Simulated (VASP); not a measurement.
# TiC (Fmmm) in VASP: single point with PBE

Aim: the single point of TiC with PBE.

Program: VASP 6.6.1. These are calculated values, not measurements. Logs are shortened: lines on timing, memory, paths and dates and some standing lists are left out, and cuts for length are marked.

## Step 1: The cell of the first run

The structure is orthorhombic, space group Fmmm (No. 69). The conventional cell has a = 3.927 Å, b = 4.333 Å, c = 4.739 Å, α = 90.00°, β = 90.00°, γ = 90.00°. Within 2.6 Å of Ti (site symmetry mmm) lie 6 C at 1.96 to 2.37 Å. Within 2.6 Å of C (site symmetry mmm) lie 6 Ti at 1.96 to 2.37 Å.

## Step 2: Single point, PBE (strain +0.0937 x Voigt [1, -1, 0, 0, 0, 0])

INCAR

```
  ALGO = Normal
  EDIFF = 1E-6
  ENCUT = 520
  GGA = PE
  ISIF = 2
  ISMEAR = 0
  LASPH = T
  LCHARG = F
  LREAL = F
  LWAVE = F
  NBANDS = 15
  NELM = 60
  PREC = Accurate
  SIGMA = 0.15
```

KPOINTS

```
k-points
0
Gamma
  24 24 24
```

POSCAR

```
TiC
1.0
    0.0000000000      1.9634640793      2.1664615241
    2.3694589689      0.0000000000      2.1664615241
    2.3694589689      1.9634640793      0.0000000000
Ti C
1 1
Direct
    0.0000000000      0.0000000000      0.0000000000
    0.5000000000      0.5000000000      0.5000000000
```

Potentials or basis: VASP PAW PBE potentials, release 64 (Ti_sv, C).

Launch:

```console
cat potpaw_PBE.64/Ti_sv/POTCAR potpaw_PBE.64/C/POTCAR > POTCAR
mpirun -np 1 vasp_std > vasp.out
```

OUTCAR:

```text
EDIFF = 1E-6
   ENCUT = 520
   GGA = PE
   ISIF = 2
   ISMEAR = 0
   LASPH = T
   LREAL = F
   NELM = 60
   PREC = Accurate

 ion  position               nearest neighbor table
   1  0.000  0.000  0.000-   2 1.96   2 1.96   2 2.17   2 2.17   2 2.37   2 2.37
   2  0.500  0.500  0.500-   1 1.96   1 1.96   1 2.17   1 2.17   1 2.37   1 2.37

  LATTYP: Found a face centered orthorhombic cell.
 ALAT       =     3.9269281586
 B/A-ratio  =     1.1033873993
 C/A-ratio  =     1.2067747986

  Lattice vectors:

 A1 = (  -2.3694589689,   0.0000000000,  -2.1664615241)
 A2 = (  -2.3694589689,   1.9634640793,   0.0000000000)
 A3 = (   0.0000000000,   1.9634640793,  -2.1664615241)

Analysis of symmetry for initial positions (statically):
=====================================================================
 Subroutine PRICEL returns:
 Original cell was already a primitive cell.

 Routine SETGRP: Setting up the symmetry group for a
 face centered orthorhombic supercell.

 Subroutine GETGRP returns: Found  8 space group operations
 (whereof  8 operations were pure point group operations)
 out of a pool of  8 trial point group operations.

The static configuration has the point symmetry D_2h.

Analysis of symmetry for dynamics (positions and initial velocities):
=====================================================================
 Subroutine PRICEL returns:
 Original cell was already a primitive cell.

 Routine SETGRP: Setting up the symmetry group for a
 face centered orthorhombic supercell.

 Subroutine GETGRP returns: Found  8 space group operations
 (whereof  8 operations were pure point group operations)
 out of a pool of  8 trial point group operations.

The dynamic configuration has the point symmetry D_2h.

 Subroutine INISYM returns: Found  8 space group operations
 (whereof  8 operations are pure point group operations),
 and found     1 'primitive' translations

----------------------------------------------------------------------------------------

                                     Primitive cell

  volume of cell :      20.1583

  direct lattice vectors                    reciprocal lattice vectors
     0.000000000  1.963464079  2.166461524    -0.211018636  0.254651972  0.230791082
     2.369458969  0.000000000  2.166461524     0.211018636 -0.254651972  0.230791082
     2.369458969  1.963464079  0.000000000     0.211018636  0.254651972 -0.230791082

  length of vectors
     2.923823990  3.210590497  3.077259657     0.403287758  0.403287758  0.403287758

  position of ions in fractional coordinates (direct lattice)
     0.000000000  0.000000000  0.000000000
     0.500000000  0.500000000  0.500000000

  ion indices of the primitive-cell ions
   primitive index   ion index
                 1           1
                 2           2

----------------------------------------------------------------------------------------

 KPOINTS: k-points

Automatic generation of k-mesh.
 Grid dimensions read from file:
 generate k-points for:   24   24   24

 Generating k-lattice:

  Cartesian coordinates                     Fractional coordinates (reciprocal lattice)
    -0.008792443  0.010610499  0.009616295     0.041666667  0.000000000  0.000000000
     0.008792443 -0.010610499  0.009616295    -0.000000000  0.041666667 -0.000000000
     0.008792443  0.010610499 -0.009616295     0.000000000  0.000000000  0.041666667

  Length of vectors
     0.016803657  0.016803657  0.016803657

  Shift w.r.t. Gamma in fractional coordinates (k-lattice)
     0.000000000  0.000000000  0.000000000

 Subroutine IBZKPT returns following result:
 ===========================================

 Found   1963 irreducible k-points:

 Following reciprocal coordinates:
            Coordinates               Weight
  0.000000  0.000000  0.000000      1.000000
  0.041667  0.000000 -0.000000      8.000000
  0.083333  0.000000  0.000000      8.000000
  0.125000  0.000000  0.000000      8.000000
  0.166667  0.000000 -0.000000      8.000000
  0.208333  0.000000 -0.000000      8.000000
[... 16 lines left out ...]
  0.416667  0.041667  0.000000      8.000000
  0.458333  0.041667 -0.000000      8.000000
 [... further k-points ...]
   k-points           NKPTS =   1963   k-points in BZ     NKDIM =   1963   number of bands    NBANDS=     15
   number of dos      NEDOS =    301   number of ions     NIONS =      2
   total plane-waves  NPLWV =  13824
   dimension x,y,z NGX =    24 NGY =   24 NGZ =   24
   dimension x,y,z NGXF=    48 NGYF=   48 NGZF=   48
   ions per type =               1   1
   NGX,Y,Z   is equivalent  to a cutoff of  13.65, 12.43, 12.97 a.u.
   NGXF,Y,Z  is equivalent  to a cutoff of  27.29, 24.85, 25.93 a.u.
 SYSTEM =  unknown system
   PREC   = accura    normal or accurate (medium, high low for compatibility)
   ISTART =      0    job   : 0-new  1-cont  2-samecut
   ICHARG =      2    charge: 1-file 2-atom 10-const
   ISPIN  =      1    spin polarized calculation?
   LNONCOLLINEAR =      F non collinear calculations
   LSORBIT =      F    spin-orbit coupling
   LASPH  =      T    aspherical Exc in radial PAW
   ENCUT  =  520.0 eV  38.22 Ry    6.18 a.u.   5.44  5.97  5.72*2*pi/ulx,y,z
   NELM   =     60;   NELMIN=  2; NELMDL= -5     # of ELM steps
   EDIFF  = 0.1E-05   stopping-criterion for ELM
   LREAL  =      F    real-space projection
   EDIFFG = 0.1E-04   stopping-criterion for IOM
   NSW    =      0    number of steps for IOM
   IBRION =     -1    ionic relax: 0-MD 1-quasi-New 2-CG
   NFREE  =      0    steps in history (QN), initial steepest desc. (CG)
   ISIF   =      2    stress and relaxation
   ISYM   =      2    0-nonsym 1-usesym 2-fastsym
   POTIM  = 0.5000    time-step for ionic-motion
   TEBEG  =    0.0;   TEEND  =   0.0 temperature during run
   PSTRESS=    0.0 pullay stress
   NELECT =      16.0000    total number of electrons
   NUPDOWN=      -1.0000    fix difference up-down
   EMIN   =  10.00;   EMAX   =-10.00  energy-range for DOS
   EFERMI =   0.00;   METHOD = LEGACY
   ISMEAR =     0;   SIGMA  =   0.15  broadening in eV -4-tet -1-fermi 0-gaus
   EFERMI_NEDOS =   21; number of points for ismear=-14 and -15
   IALGO  =     38    algorithm
   IMIX   =      4    mixing-type and parameters
     AMIX     =   0.40;   BMIX     =  1.00
     AMIX_MAG =   1.60;   BMIX_MAG =  1.00
  volume/ion in A,a.u.               =      10.08        68.02
  Fermi-wavevector in a.u.,A,eV,Ry     =   1.515760  2.864371 31.259772  2.297528
  Thomas-Fermi vector in A             =   2.625241
   LORBIT       =      0    0 simple, 1 ext, 2 COOP (PROOUT), +10 PAW based schemes
   GGA     = PE    functional components
   LHFCALC =     F    Hartree Fock is set to
   AEXX    =    0.0000 exact exchange contribution
   IVDW    =     0    specifies the selected vdW correction
   LEPSILON=     F    determine dielectric tensor
   LRPA    =     F    only Hartree local field effects (RPA)
 non-spin polarized calculation
 Gauss-broadening in eV      SIGMA  =   0.15
  energy-cutoff  :      520.00
  volume of cell :       20.16
 maximum number of plane-waves:       564
 NGX is ok and might be reduce to    24

 number of electron      16.0000004 magnetization

 Free energy of the ion-electron system (eV)
  ---------------------------------------------------
  ext. energy  EPLUGINS =         0.00000000
  ---------------------------------------------------
  free energy    TOTEN  =       -18.22329303 eV

  energy without entropy =      -18.22015603  energy(sigma->0) =      -18.22172453

 E-fermi :   9.5439     XC(G=0): -12.6866

 val. band max:        9.5408893163   @ k =  -0.0833   0.0417   0.0833
 cond. band min:       9.5441074740   @ k =   0.3750   0.3333  -0.0000
 fundamental gap:      0.0032181576
 Fermi energy:         9.5439143317

 k-point     1 :       0.0000    0.0000    0.0000
  band No.  band energies     occupation
      1     -46.9572      2.00000
      2     -23.1264      2.00000
      3     -22.9364      2.00000
      4     -22.9238      2.00000
      5      -2.9368      2.00000
      6       9.6065      0.55531
      7      10.3375      0.00000
      8      10.3664      0.00000
      9      10.8241      0.00000
     10      10.9995      0.00000
     11      11.1474      0.00000
     12      11.5475      0.00000
     13      11.6758      0.00000
     14      20.7708      0.00000
     15      23.8750      0.00000

 k-point     2 :       0.0417    0.0000   -0.0000
  band No.  band energies     occupation
      1     -46.9558      2.00000
      2     -23.1293      2.00000
      3     -22.9418      2.00000
      4     -22.9268      2.00000
      5      -2.8954      2.00000
      6       9.5176      1.19614
      7       9.9281      0.00029
      8      10.3239      0.00000
      9      10.6619      0.00000
     10      10.9667      0.00000
     11      11.3442      0.00000
     12      11.5453      0.00000
     13      12.2462      0.00000
     14      20.8374      0.00000
     15      23.8793      0.00000

 k-point     3 :       0.0833    0.0000    0.0000
  band No.  band energies     occupation
      1     -46.9518      2.00000
      2     -23.1383      2.00000
      3     -22.9638      2.00000
      4     -22.9287      2.00000
      5      -2.7724      2.00000
      6       9.2197      1.99776
      7       9.3227      1.96298
      8      10.0540      0.00000
      9      10.3808      0.00000
     10      10.9476      0.00000
     11      11.6830      0.00000
     12      12.0255      0.00000
     13      12.9976      0.00000
     14      21.0189      0.00000
     15      23.8671      0.00000
[... 343 lines left out ...]
 k-point    23 :       0.4167    0.0417    0.0000
  band No.  band energies     occupation
      1     -46.8832      2.00000
      2     -23.4761      2.00000
      3     -23.1680      2.00000
      4     -22.9275      2.00000
      5       0.1022      2.00000
      6       4.3911      2.00000
      7       6.4434      2.00000
      8       6.7556      2.00000
      9      12.1058      0.00000
     10      12.4817      0.00000
     11      13.5934      0.00000
     12      16.1756      0.00000
     13      18.2753      0.00000
     14      18.5863      0.00000
     15      23.9978      0.00000

 k-point    24 :       0.4583    0.0417   -0.0000
  band No.  band energies     occupation
      1     -46.8785      2.00000
      2     -23.5063      2.00000
      3     -23.1739      2.00000
      4     -22.9276      2.00000
      5       0.4889      2.00000
      6       3.9417      2.00000
      7       6.3206      2.00000
      8       6.5865      2.00000
      9      12.1877      0.00000
     10      12.7271      0.00000
     11      13.8606      0.00000
     12      16.4391      0.00000
     13      17.8563      0.00000
     14      18.7715      0.00000
     15      23.6175      0.00000

 [... further k-points ...]

------------------------ aborting loop because EDIFF is reached ----------------------------------------

  FORCE on cell =-STRESS in cart. coord.  units (eV):
  Direction    XX          YY          ZZ          XY          YZ          ZX
  --------------------------------------------------------------------------------------
  -------------------------------------------------------------------------------------
  Total       -2.7544253      8.1262086      0.3776140      0.0000000     -0.0000000      0.0000000
  in kB     -218.9215172    645.8704551     30.0127304      0.0000000     -0.0000000      0.0000000
  external PRESSURE =     152.3205561 kB  Pullay stress =       0.0000000 kB

 VOLUME and BASIS-vectors are now :
 -----------------------------------------------------------------------------
  energy-cutoff  :      520.00
  volume of cell :       20.16
      direct lattice vectors                 reciprocal lattice vectors
     0.000000000  1.963464079  2.166461524    -0.211018636  0.254651972  0.230791082
     2.369458969  0.000000000  2.166461524     0.211018636 -0.254651972  0.230791082
     2.369458969  1.963464079  0.000000000     0.211018636  0.254651972 -0.230791082

 POSITION                                       TOTAL-FORCE (eV/Angst)
 -----------------------------------------------------------------------------------
      0.00000      0.00000      0.00000         0.000000      0.000000     -0.000000
      2.36946      1.96346      2.16646        -0.000000      0.000000      0.000000
 -----------------------------------------------------------------------------------
    total drift:                                0.000000     -0.000000     -0.000000

  FREE ENERGIE OF THE ION-ELECTRON SYSTEM (eV)
  ---------------------------------------------------
  free  energy   TOTEN  =       -18.2232930263 eV

  energy  without entropy=      -18.2201560266  energy(sigma->0) =      -18.22172453
```

It took 13 min on 1 thread of Intel Xeon 8259CL, shared host; peak memory 0.67 GiB.

What came out:

```
Free energy            : -18.2233 eV
Pressure               : 15.2 GPa
Band gap on the k mesh : zero (bands 8 and 9 overlap by 1.96 eV)
```

Levels at points of the mesh, in eV from the Fermi level:
```tsv
k point	band 5	band 6	band 7	band 8	band 9	band 10	band 11	band 12
(0.00, 0.00, 0.00)	-12.48	0.06	0.79	0.82	1.28	1.46	1.60	2.00
(0.50, 0.00, 0.00)	-8.79	-5.91	-3.30	-3.06	2.68	3.36	4.51	7.19
(0.50, 0.50, 0.00)	-10.29	-3.50	-1.48	0.04	0.28	2.35	2.92	4.08
(0.50, 0.00, 0.50)	-10.15	-2.21	-1.80	-0.78	-0.68	2.81	3.15	3.95
(0.00, 0.50, 0.50)	-10.49	-4.29	-1.49	0.53	0.86	2.62	3.28	3.58
```

Caveat: the cell differs from its parent crystal (strain +0.0937 x Voigt [1, -1, 0, 0, 0, 0]); the stress differs along the axes, from -22 to 65 GPa.
